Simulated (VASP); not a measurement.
# SiF (Pmmn) in VASP: single point with PBE

Aim: the single point of SiF with PBE.

All numbers are computed with VASP 6.6.1; they aren't measurements. Logs are shortened: lines on timing, memory, paths and dates and some standing lists are left out, and cuts for length are marked.

## Step 1: The cell of the first run

It takes space group Pmmn (No. 59, orthorhombic). Conventional cell: a = 3.965 Å, b = 6.660 Å, c = 6.630 Å, α = 90.00°, β = 90.00°, γ = 90.00°. Si (site symmetry m) has 1 F at 1.63 Å within 2.2 Å. Within 2.2 Å of F (site symmetry m) lie 1 Si at 1.63 Å.

## Step 2: Single point, PBE

The input, INCAR:

```
  PREC = Accurate
  ENCUT = 1350
  EDIFF = 1E-6
  ISMEAR = 0
  SIGMA = 0.1
  LREAL = False
  LASPH = True
  NELM = 120
  ALGO = Normal
  ISIF = 2
  LWAVE = False
  LCHARG = True
  GGA = PE
  LELF = True
  LVHAR = True
  NBANDS = 32
  GGA_COMPAT = False
```

The input, KPOINTS:

```
regular mesh
0
Gamma
  4 2 2
```

The input, POSCAR:

```
SiF
1.0
   -3.9647452939      0.0000000000      0.0000000000
    0.0000000000      0.0000000000     -6.6295562951
    0.0000000000     -6.6600944047      0.0000000000
Si F
4 4
Direct
    0.0000000000      0.9260801128      0.1811851446
    0.5000000000      0.0739198872      0.3188148554
    0.5000000000      0.0739198872      0.6811851446
    1.0000000000      0.9260801128      0.8188148554
    1.0000000000      0.6906656316      0.2508700284
    0.5000000000      0.3093343684      0.2491299716
    0.5000000000      0.3093343684      0.7508700284
    1.0000000000      0.6906656316      0.7491299716
```

Potentials or basis: VASP PAW PBE potentials, release 64 (Si, F_h).

On the command line:

```
cat potpaw_PBE.64/Si/POTCAR potpaw_PBE.64/F_h/POTCAR > POTCAR
mpirun -np 1 vasp_std > vasp.out
```

OUTCAR:

```text
PREC = Accurate
   ENCUT = 1350
   EDIFF = 1E-6
   ISMEAR = 0
   LREAL = False
   LASPH = True
   NELM = 120
   ISIF = 2
   GGA = PE

 ion  position               nearest neighbor table
   1  0.000  0.926  0.181-   5 1.63   2 2.39   2 2.39   4 2.41
   2  0.500  0.074  0.319-   6 1.63   1 2.39   1 2.39   3 2.41
   3  0.500  0.074  0.681-   7 1.63   4 2.39   4 2.39   2 2.41
   4  0.000  0.926  0.819-   8 1.63   3 2.39   3 2.39   1 2.41
   5  0.000  0.691  0.251-   1 1.63
   6  0.500  0.309  0.249-   2 1.63
   7  0.500  0.309  0.751-   3 1.63
   8  0.000  0.691  0.749-   4 1.63

  LATTYP: Found a simple orthorhombic cell.
 ALAT       =     3.9647452939
 B/A-ratio  =     1.6721266572
 C/A-ratio  =     1.6798290712

  Lattice vectors:

 A1 = (  -3.9647452939,   0.0000000000,   0.0000000000)
 A2 = (   0.0000000000,   0.0000000000,  -6.6295562951)
 A3 = (   0.0000000000,  -6.6600944047,   0.0000000000)

Analysis of symmetry for initial positions (statically):
=====================================================================
 Subroutine PRICEL returns:
 Original cell was already a primitive cell.

 Routine SETGRP: Setting up the symmetry group for a
 simple orthorhombic supercell.

 Subroutine GETGRP returns: Found  8 space group operations
 (whereof  4 operations were pure point group operations)
 out of a pool of  8 trial point group operations.

The static configuration has the point symmetry C_2v.
 The point group associated with its full space group is D_2h.

Analysis of symmetry for dynamics (positions and initial velocities):
=====================================================================
 Subroutine PRICEL returns:
 Original cell was already a primitive cell.

 Routine SETGRP: Setting up the symmetry group for a
 simple orthorhombic supercell.

 Subroutine GETGRP returns: Found  8 space group operations
 (whereof  4 operations were pure point group operations)
 out of a pool of  8 trial point group operations.

The dynamic configuration has the point symmetry C_2v.
 The point group associated with its full space group is D_2h.

[... 95 lines left out ...]
   ENCUT  = 1350.0 eV  99.22 Ry    9.96 a.u.  11.88 19.86 19.95*2*pi/ulx,y,z
   NELM   =    120;   NELMIN=  2; NELMDL= -5     # of ELM steps
   EDIFF  = 0.1E-05   stopping-criterion for ELM
   LREAL  =      F    real-space projection
   EDIFFG = 0.1E-04   stopping-criterion for IOM
   NSW    =      0    number of steps for IOM
   IBRION =     -1    ionic relax: 0-MD 1-quasi-New 2-CG
   NFREE  =      0    steps in history (QN), initial steepest desc. (CG)
   ISIF   =      2    stress and relaxation
   ISYM   =      2    0-nonsym 1-usesym 2-fastsym
   POTIM  = 0.5000    time-step for ionic-motion
   TEBEG  =    0.0;   TEEND  =   0.0 temperature during run
   PSTRESS=    0.0 pullay stress
   NELECT =      44.0000    total number of electrons
   NUPDOWN=      -1.0000    fix difference up-down
   EMIN   =  10.00;   EMAX   =-10.00  energy-range for DOS
   EFERMI =   0.00;   METHOD = LEGACY
   ISMEAR =     0;   SIGMA  =   0.10  broadening in eV -4-tet -1-fermi 0-gaus
   EFERMI_NEDOS =   21; number of points for ismear=-14 and -15
   IALGO  =     38    algorithm
   IMIX   =      4    mixing-type and parameters
     AMIX     =   0.40;   BMIX     =  1.00
     AMIX_MAG =   1.60;   BMIX_MAG =  1.00
  volume/ion in A,a.u.               =      21.88       147.67
  Fermi-wavevector in a.u.,A,eV,Ry     =   1.033155  1.952381 14.522998  1.067410
  Thomas-Fermi vector in A             =   2.167388
   LORBIT       =      0    0 simple, 1 ext, 2 COOP (PROOUT), +10 PAW based schemes
   GGA     = PE    functional components
   LHFCALC =     F    Hartree Fock is set to
   AEXX    =    0.0000 exact exchange contribution
   IVDW    =     0    specifies the selected vdW correction
   LEPSILON=     F    determine dielectric tensor
   LRPA    =     F    only Hartree local field effects (RPA)
 non-spin polarized calculation
 Gauss-broadening in eV      SIGMA  =   0.10
  energy-cutoff  :     1350.00
  volume of cell :      175.06
 maximum number of plane-waves:     19776
 NGX is ok and might be reduce to    48

 number of electron      44.0000001 magnetization

 Free energy of the ion-electron system (eV)
  ---------------------------------------------------
  ext. energy  EPLUGINS =         0.00000000
  ---------------------------------------------------
  free energy    TOTEN  =       -42.45243579 eV

  energy without entropy =      -42.45239286  energy(sigma->0) =      -42.45241432

 E-fermi :   1.3154     XC(G=0):  -7.3628

 val. band max:        1.0842129261   @ k =   0.0000   0.5000   0.0000
 cond. band min:       1.5417053760   @ k =   0.0000   0.5000   0.0000
 fundamental gap:      0.4574924499
 Fermi energy:         1.3154094423

 k-point     1 :       0.0000    0.0000    0.0000
  band No.  band energies     occupation
      1     -23.4285      2.00000
      2     -23.3730      2.00000
      3     -23.3686      2.00000
      4     -23.3187      2.00000
      5      -9.2347      2.00000
      6      -7.7315      2.00000
[... 409 lines left out ...]
     31       9.4980      0.00000
     32       9.4980      0.00000

------------------------ aborting loop because EDIFF is reached ----------------------------------------

  FORCE on cell =-STRESS in cart. coord.  units (eV):
  Direction    XX          YY          ZZ          XY          YZ          ZX
  --------------------------------------------------------------------------------------
  -------------------------------------------------------------------------------------
  Total       -0.0111346     -0.4715937      0.2497629      0.0000000      0.0000000      0.0000000
  in kB       -0.1019068     -4.3161693      2.2859056      0.0000000      0.0000000      0.0000000
  external PRESSURE =      -0.7107235 kB  Pullay stress =       0.0000000 kB

 VOLUME and BASIS-vectors are now :
 -----------------------------------------------------------------------------
  energy-cutoff  :     1350.00
  volume of cell :      175.06
      direct lattice vectors                 reciprocal lattice vectors
    -3.964745294  0.000000000  0.000000000    -0.252223012  0.000000000  0.000000000
     0.000000000  0.000000000 -6.629556295     0.000000000  0.000000000 -0.150839657
     0.000000000 -6.660094405  0.000000000     0.000000000 -0.150148022  0.000000000

 POSITION                                       TOTAL-FORCE (eV/Angst)
 -----------------------------------------------------------------------------------
      0.00000     -1.20671     -6.13950        -0.000000      0.021401     -0.089750
     -1.98237     -2.12334     -0.49006         0.000000     -0.021401      0.089750
     -1.98237     -4.53676     -0.49006         0.000000      0.021401      0.089750
      0.00000     -5.45338     -6.13950        -0.000000     -0.021401     -0.089750
      0.00000     -1.67082     -4.57881         0.000000     -0.020598      0.075400
     -1.98237     -1.65923     -2.05075        -0.000000      0.020598     -0.075400
     -1.98237     -5.00087     -2.05075        -0.000000     -0.020598     -0.075400
      0.00000     -4.98928     -4.57881         0.000000      0.020598      0.075400
 -----------------------------------------------------------------------------------
    total drift:                               -0.000000      0.000000     -0.000000

  FREE ENERGIE OF THE ION-ELECTRON SYSTEM (eV)
  ---------------------------------------------------
  free  energy   TOTEN  =       -42.4524357881 eV

  energy  without entropy=      -42.4523928607  energy(sigma->0) =      -42.45241432
```

OSZICAR:

```text
N       E                     dE             d eps       ncg     rms          rms(c)
DAV:   1     0.475874400527E+03    0.47587E+03   -0.32517E+04   768   0.249E+03
DAV:   2     0.516289549649E+02   -0.42425E+03   -0.39795E+03  1080   0.342E+02
DAV:   3    -0.415196784776E+02   -0.93149E+02   -0.91521E+02  1000   0.153E+02
DAV:   4    -0.448526894908E+02   -0.33330E+01   -0.33203E+01   936   0.324E+01
DAV:   5    -0.449309046416E+02   -0.78215E-01   -0.78172E-01   992   0.484E+00    0.136E+01
DAV:   6    -0.424864251769E+02    0.24445E+01   -0.91876E+00   944   0.219E+01    0.828E+00
DAV:   7    -0.424843939180E+02    0.20313E-02   -0.94054E-01   848   0.535E+00    0.358E+00
DAV:   8    -0.424488632273E+02    0.35531E-01   -0.80217E-02   952   0.260E+00    0.134E+00
DAV:   9    -0.424500079249E+02   -0.11447E-02   -0.22689E-02   912   0.913E-01    0.200E-01
DAV:  10    -0.424524967526E+02   -0.24888E-02   -0.53920E-03   976   0.422E-01    0.149E-01
DAV:  11    -0.424524211695E+02    0.75583E-04   -0.14456E-03   936   0.296E-01    0.271E-02
DAV:  12    -0.424524311948E+02   -0.10025E-04   -0.11897E-04   896   0.793E-02    0.631E-03
DAV:  13    -0.424524352440E+02   -0.40492E-05   -0.72106E-06   944   0.168E-02    0.446E-03
DAV:  14    -0.424524357881E+02   -0.54404E-06   -0.39306E-07   664   0.469E-03
   1 F= -.42452436E+02 E0= -.42452414E+02  d E =-.429274E-04
```

Run time: 4.9 min. Hardware: 1 thread of Intel Xeon Platinum 8259CL at 2.50GHz (Skylake/Cascade Lake), shared host; peak memory 0.72 GiB.

What came out:

| Property | Result |
| --- | --- |
| Free energy | -42.4524 eV |
| Pressure | -0.1 GPa |
| Largest force | 0.092 eV/Å |
| Band gap on the k mesh | 0.46 eV |

Forces on the atoms (eV/Å):
```
Si   0.000  0.021 -0.090
Si   0.000 -0.021  0.090
Si   0.000  0.021  0.090
Si   0.000 -0.021 -0.090
F    0.000 -0.021  0.075
F    0.000  0.021 -0.075
F    0.000 -0.021 -0.075
F    0.000  0.021  0.075
```

Caveat: the k points lie up to 0.47 Å⁻¹ apart. A k mesh can miss the band edges.
